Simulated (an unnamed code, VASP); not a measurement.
## Two plane-wave programs on AlAs

```
As Al
1.0
     0.00000    2.83040    2.83040
     2.83040    0.00000    2.83040
     2.83040    2.83040    0.00000
As Al
1 1
Direct
  0.75000 0.75000 0.75000
  0.00000 0.00000 0.00000
```

Alike in both runs: task single point; functional PBE; k mesh 8 × 8 × 8; occupations gaussian, width 0.019 eV; no spin polarisation.

```csv
,VASP,unnamed code
version,VASP 6.6.1,unnamed code
potentials or method,"VASP PAW PBE potentials, release 64 (As, Al)",unnamed-code PAW
plane-wave cutoff (eV),500,420
valence electrons in the cell,8,18
```

VASP gave:

- gap on the k mesh at the Fermi level (eV): 1.43
- least direct gap on the mesh (eV): 2.06
- pressure (GPa): 2.8

Problem. Estimate the unnamed code's values.

Solution. gap on the k mesh at the Fermi level (eV): 1.44; least direct gap on the mesh (eV): 2.05; pressure (GPa): 2.6.

VASP's potentials hold 8 valence electrons a cell and the unnamed code's 18, so a difference there can come from the potentials and not from the codes.

Time and hardware:

- unnamed code: 4.4 s of wall time on 2 threads of an Intel Xeon at 2.5 GHz (Skylake/Cascade Lake), started by `dft run input.yaml --threads 2 --pin off --max-ram 5632MiB --backend cpu --events-out ev --progress --plain --runs-dir out`.

Each time is that of a single run on a shared host, so it is rough. A run may also have computed things that aren't shown. The unnamed code was a development build. These times show the scale of the cost.
